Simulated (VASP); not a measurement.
# Nd4O (Cmmm) in VASP: a series of runs, part 3 of 3

VASP 6.6.1. The steps go on from the part before.

**5. Single point, PBE**

The input, INCAR:

```
SYSTEM = Nd4O
PREC = Accurate
ENCUT = 600
EDIFF = 1E-6
ISMEAR = 0
SIGMA = 0.1
LREAL = .False.
LASPH = .True.
NELM = 200
ALGO = Normal
ISIF = 2
LWAVE = .False.
LCHARG = .False.
GGA = PE
NBANDS = 33
GGA_COMPAT = .False.
LMAXMIX = 6
```

The input, KPOINTS:

```
regular mesh
0
Gamma
  6 6 10
  0 0 0
```

The input, POSCAR:

```
Nd4O
1.0
    3.6560870559     -5.3330441082      0.0000000000
    3.6560870559      5.3330441082      0.0000000000
    0.0000000000      0.0000000000      3.6773216820
Nd O
4 1
Direct
    0.7653777167      0.7653777167      0.5000000000
    0.2346222833      0.2346222833      0.5000000000
    0.7635634475      0.2364365525      0.0000000000
    0.2364365525      0.7635634475      0.0000000000
    0.0000000000      0.0000000000      0.0000000000
```

Potentials or basis: VASP PAW PBE potentials, release 64 (Nd_3, O), 4f in core.

Launch:

```console
$ cat potpaw_PBE.64/Nd_3/POTCAR potpaw_PBE.64/O/POTCAR > POTCAR
$ mpirun -np 1 vasp_std > vasp.out
```

OUTCAR:

```text
SYSTEM = Nd4O
   PREC = Accurate
   ENCUT = 600
   EDIFF = 1E-6
   ISMEAR = 0
   LREAL = .False.
   LASPH = .True.
   NELM = 200
   ISIF = 2
   GGA = PE

 ion  position               nearest neighbor table
   1  0.765  0.765  0.500-   5 2.51   5 2.51   2 3.43   3 3.56   3 3.56   4 3.56   4 3.56
   2  0.235  0.235  0.500-   5 2.51   5 2.51   1 3.43   3 3.56   3 3.56   4 3.56   4 3.56
   3  0.764  0.236  0.000-   5 2.52   2 3.56   1 3.56   1 3.56   2 3.56   4 3.67   4 3.67
   4  0.236  0.764  0.000-   5 2.52   2 3.56   1 3.56   1 3.56   2 3.56   3 3.67   3 3.67
   5  0.000  0.000  0.000-   1 2.51   2 2.51   1 2.51   2 2.51   3 2.52   4 2.52

[... 1070 lines left out ...]
  -------------------------------------------------------------------------------------
  Total        0.1918840      0.1856430      0.1820129      0.0000000      0.0000000      0.0000000
  in kB        2.1438584      2.0741298      2.0335716      0.0000000      0.0000000      0.0000000
  external PRESSURE =       2.0838532 kB  Pullay stress =       0.0000000 kB

 VOLUME and BASIS-vectors are now :
 -----------------------------------------------------------------------------
  energy-cutoff  :      600.00
  volume of cell :      143.40
      direct lattice vectors                 reciprocal lattice vectors
     3.656087056 -5.333044108  0.000000000     0.136758232 -0.093755084  0.000000000
     3.656087056  5.333044108  0.000000000     0.136758232  0.093755084  0.000000000
     0.000000000  0.000000000  3.677321682     0.000000000  0.000000000  0.271937047

 POSITION                                       TOTAL-FORCE (eV/Angst)
 -----------------------------------------------------------------------------------
      5.59658      0.00000      1.83866        -0.002569      0.000000      0.000000
      1.71560      0.00000      1.83866         0.002569      0.000000      0.000000
      3.65609     -2.81119      0.00000        -0.000000      0.002284     -0.000000
      3.65609      2.81119      0.00000        -0.000000     -0.002284      0.000000
      0.00000      0.00000      0.00000         0.000000      0.000000      0.000000
 -----------------------------------------------------------------------------------
    total drift:                                0.000000      0.000000     -0.000000

  FREE ENERGIE OF THE ION-ELECTRON SYSTEM (eV)
  ---------------------------------------------------
  free  energy   TOTEN  =       -28.9306200236 eV

  energy  without entropy=      -28.8952058661  energy(sigma->0) =      -28.91291294
```

OSZICAR:

```text
N       E                     dE             d eps       ncg     rms          rms(c)
DAV:   1     0.462666658781E+03    0.46267E+03   -0.25464E+04  5148   0.158E+03
DAV:   2     0.520875924631E+01   -0.45746E+03   -0.44342E+03  5822   0.387E+02
DAV:   3    -0.294057183388E+02   -0.34614E+02   -0.33804E+02  7996   0.844E+01
DAV:   4    -0.313803753457E+02   -0.19747E+01   -0.19634E+01  7615   0.180E+01
DAV:   5    -0.314526045365E+02   -0.72229E-01   -0.72192E-01  7495   0.303E+00    0.117E+01
DAV:   6    -0.290975627564E+02    0.23550E+01   -0.16014E+01  6011   0.159E+01    0.666E+00
DAV:   7    -0.289778205691E+02    0.11974E+00   -0.21130E+00  6199   0.616E+00    0.323E+00
DAV:   8    -0.289328005920E+02    0.45020E-01   -0.28930E-01  6511   0.286E+00    0.580E-01
DAV:   9    -0.289301654396E+02    0.26352E-02   -0.44919E-02  8079   0.930E-01    0.280E-01
DAV:  10    -0.289305022933E+02   -0.33685E-03   -0.61064E-03  6638   0.380E-01    0.120E-01
DAV:  11    -0.289306575641E+02   -0.15527E-03   -0.69249E-04  6655   0.160E-01    0.326E-02
DAV:  12    -0.289306256080E+02    0.31956E-04   -0.24147E-04  6735   0.745E-02    0.165E-02
DAV:  13    -0.289306195340E+02    0.60741E-05   -0.35204E-05  6383   0.267E-02    0.391E-03
DAV:  14    -0.289306200236E+02   -0.48960E-06   -0.25826E-06  5172   0.743E-03
   1 F= -.28930620E+02 E0= -.28912913E+02  d E =-.354142E-01
```

stdout:

```text
POSCAR found type information on POSCAR NdO
 POSCAR found :  2 types and       5 ions
 scaLAPACK will be used
 LDA part: xc-table for (Slater+PW92), standard interpolation
 POSCAR, INCAR and KPOINTS ok, starting setup
 FFT: planning ... GRIDC
 FFT: planning ... GRID_SOFT
 FFT: planning ... GRID
 WAVECAR not read
 entering main loop
```

Wall time 7 min (1 thread of Intel Xeon Platinum 8375C at 2.90GHz (Ice Lake), shared host); peak memory 0.51 GiB.

What came out:

```
Free energy            : -28.9306 eV
Pressure               : 0.2 GPa
Band gap on the k mesh : zero (bands 25 and 26 overlap by 0.68 eV)
```

Forces on the atoms (eV/Å):
```
Nd  -0.003  0.000  0.000
Nd   0.003  0.000  0.000
Nd   0.000  0.002  0.000
Nd   0.000 -0.002  0.000
O    0.000  0.000  0.000
```

Levels at points of the mesh, in eV from the Fermi level:
```
           k point  band 21  band 22  band 23  band 24  band 25  band 26  band 27  band 28  band 29  band 30
(0.00, 0.00, 0.00)    -3.36    -1.26    -1.25    -0.80    -0.57     1.36     1.37     1.45     1.48     1.92
(0.50, 0.00, 0.00)    -2.05    -1.80    -0.75    -0.25     0.14     0.78     0.80     1.10     1.72     1.86
(0.50, 0.50, 0.00)    -1.98    -1.37    -0.55    -0.32    -0.16    -0.12     0.35     0.69     1.77     1.96
(0.00, 0.00, 0.50)    -0.82    -0.76    -0.28     0.04     0.36     0.39     0.60     0.68     0.70     0.76
(0.50, 0.00, 0.50)    -1.21    -0.70    -0.65    -0.19    -0.14     0.04     0.14     0.91     1.20     1.87
(0.50, 0.50, 0.50)    -1.85    -1.30    -1.26    -1.20    -0.72    -0.32     1.57     1.77     1.92     2.42
```

Caveat: spin-orbit coupling is left out, which moves the levels of the heavy elements; the 4f electrons are frozen in the core, so they carry no moment and show no levels; the run has no spin polarisation. With open d or f shells a metallic result of PBE can be an artefact of self-interaction; +U or a hybrid may open a gap.

**6. Overview**

```tsv
task	cell	k mesh	gap on the mesh (eV)	pressure (GPa)	largest force (eV/Å)
single point	a = 6.441, b = 6.441, c = 3.690 Å, angles 90.0, 90.0, 69.7°, 5 atoms, atomic positions A	4 × 4 × 6	none	0.2	0.01
single point	a = 5.644, b = 5.644, c = 3.495 Å, angles 90.0, 90.0, 92.8°, 5 atoms, atomic positions B	4 × 4 × 6	none	22.5	2.63
relaxation of cell and atoms	relaxed from a = 5.644, b = 5.644, c = 3.495 Å, angles 90.0, 90.0, 92.8°, 5 atoms, atomic positions B	4 × 4 × 6	none	0.0	0.04
single point	a = 6.466, b = 6.466, c = 3.677 Å, angles 90.0, 90.0, 111.1°, 5 atoms, atomic positions C	6 × 6 × 10	none	0.2	-
```

Alike in all rows: level PBE; potentials or basis VASP PAW PBE potentials, release 64 (Nd_3, O), 4f in core; no spin polarisation; cutoff (eV) 600; smearing gaussian 0.1 eV.

Caveats: spin-orbit coupling is left out, which moves the levels of the heavy elements; the 4f electrons are frozen in the core, so they carry no moment and show no levels; the run has no spin polarisation; the cell stands under pressure (at least some runs); forces of over 1 eV/Å act on the atoms, so gaps and moduli don't describe the material at rest (at least some runs).

Absolute energies hang on the potentials; compare differences alone.
